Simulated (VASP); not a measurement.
Here is a VASP 6.6.1 calculation.

INCAR

```
PREC = Accurate ; ENCUT = 520
EDIFF = 1E-7 ; ISMEAR = 0
SIGMA = 0.05 ; LREAL = False
LASPH = True ; NELM = 100
ALGO = Normal ; ISIF = 2
LWAVE = False ; LCHARG = False
GGA = PE ; NBANDS = 28
```

The input KPOINTS:

```
regular mesh
0
Gamma
  6 6 6
```

POSCAR

```
BaTiO3
1.0
    3.9807354446      0.0000000000      0.0000000000
    0.0000000000      3.9807354446      0.0000000000
    0.0000000000      0.0000000000      4.3801467432
Ba Ti O
1 1 3
Direct
    0.0000000000      0.0000000000     -0.0246081138
    0.5000000000      0.5000000000      0.4635573720
    0.5000000000      0.5000000000      0.0546218219
    0.5000000000      0.0000000000      0.5247144600
    0.0000000000      0.5000000000      0.5247144600
```

Potentials or basis: VASP PAW PBE potentials, release 64 (Ba_sv, Ti_sv, O).

Command:

```console
$ cat potpaw_PBE.64/Ba_sv/POTCAR potpaw_PBE.64/Ti_sv/POTCAR potpaw_PBE.64/O/POTCAR > POTCAR
$ mpirun -np 1 vasp_std > vasp.out
```

Q: Estimate the band gap on the k mesh.

A: 1.79 eV (least direct gap 2.46 eV).

Q: Predict the pressure.

A: -1.1 GPa.

Stress tensor (GPa, compression positive):
```
-1.14  0.00  0.00
 0.00 -1.14  0.00
 0.00  0.00 -1.01
```

Caveat: spin-orbit coupling is left out, which moves the levels of the heavy elements. A k mesh can miss the band edges.

Time and hardware: the PBE single point behind this (5 atoms in its input) took 1.9 min on one MPI rank of Intel Xeon Platinum 8259CL (Skylake/Cascade Lake). The host was shared with other jobs.
